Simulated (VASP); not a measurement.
Si4As7 (a cell with a defect): single point with r2SCAN

System: Si4As7 (a cell with a defect).

```
Si As
1.0
     6.04833    0.01463   -0.00811
     0.01463    5.96686    0.03594
    -0.00811    0.03594    6.00975
Si As
4 7
Direct
  0.00923 0.97197 0.00501
  0.47808 0.99492 0.49410
  0.51373 0.49672 0.99539
  0.00656 0.50241 0.50685
  0.37059 0.38850 0.38605
  0.11882 0.62536 0.88712
  0.87206 0.09775 0.59541
  0.61636 0.61565 0.61949
  0.87304 0.38574 0.12557
  0.11263 0.84824 0.36947
  0.39354 0.10723 0.88033
```

```yaml
Program: VASP 6.6.1
Task: single point
Functional: r2SCAN
Potentials_or_basis: VASP PAW PBE potentials, release 64 (Si, As)
Cutoff: 440 eV
k_mesh: 3 × 3 × 3, shifted
Occupations: fermi-dirac, width 0.1 eV
Spin: no spin polarisation
Dipole_correction: no
Further_INCAR_settings: ALGO = Normal; EDIFF = 1e-06; NBANDS = 36
```

- Pressure: 1.4 GPa
- Largest force: 2.288 eV/Å
- Band gap on the k mesh: zero (an odd number of electrons rules out a gap without spin polarisation)

Forces in eV/Å, atoms in the order of the input:
```
Si   0.324  2.015 -1.035
Si   0.263  0.411  0.940
Si  -1.141 -0.883 -0.136
Si  -1.002 -1.275  0.381
As   0.884 -0.130 -0.282
As  -0.008 -1.698 -0.262
As   0.142  0.219  0.249
As  -0.165  0.019 -0.546
As   0.704 -0.182 -0.374
As   0.016  1.935  0.353
As  -0.016 -0.431  0.712
```

Stress tensor (GPa, compression positive):
```
-0.17 -1.78  0.25
-1.78  3.07 -1.33
 0.25 -1.33  1.16
```

Levels at points of the mesh, in eV from the Fermi level:
| k point | band 23 | band 24 | band 25 | band 26 | band 27 | band 28 |
| --- | --- | --- | --- | --- | --- | --- |
| (0.00, 0.00, 0.50) | -1.49 | -1.24 | 0.09 | 0.25 | 0.90 | 1.29 |

Wall time 7 min on 1 thread of Intel Xeon 8481C, with other jobs on the host, peak memory 0.31 GiB.

Caveat: the PAW data sets were made with another functional, which shifts forces and pressure a little; an odd number of electrons without spin polarisation forces a metal; a magnetic or distorted state may lie lower.
